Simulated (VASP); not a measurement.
A run of VASP 6.6.1 is set up as follows.

File INCAR:

```
SYSTEM = Li2O
ALGO = Normal
EDIFF = 1E-6
ENCUT = 750
GGA = CA
GGA_COMPAT = .FALSE.
ISIF = 2
ISMEAR = 0
LASPH = .TRUE.
LCHARG = .TRUE.
LELF = .TRUE.
LREAL = .FALSE.
LVHAR = .TRUE.
LWAVE = .FALSE.
NBANDS = 13
NELM = 120
PREC = Accurate
SIGMA = 0.05
```

KPOINTS

```
k-points
0
G
  10 10 10
  0 0 0
```

POSCAR

```
Li2O
1.0
    0.0000000000      2.3029128018      2.3029128018
    2.3029128018      0.0000000000      2.3029128018
    2.3029128018      2.3029128018      0.0000000000
Li O
2 1
Direct
    0.2708301417      0.2291698583      0.2291698583
    0.7708301417      0.7291698583      0.7291698583
   -0.0180712774      0.0180712774      0.0180712774
```

Potentials or basis: VASP PAW LDA potentials, release 64 (Li_sv, O).

The run is started by

```sh
$ cat potpaw_LDA.64/Li_sv/POTCAR potpaw_LDA.64/O/POTCAR > POTCAR
$ mpirun -np 1 vasp_std > vasp.out
```

(1) What does it give for the pressure?

(2) Estimate the band gap on the k mesh.

Answers

(1) -4.7 GPa.

(2) 4.73 eV, indirect (least direct gap 5.23 eV).

The LDA single point behind this (3 atoms in its input) took 40 s on one MPI rank of Intel Xeon Platinum 8375C (Ice Lake). The host was shared with other jobs.
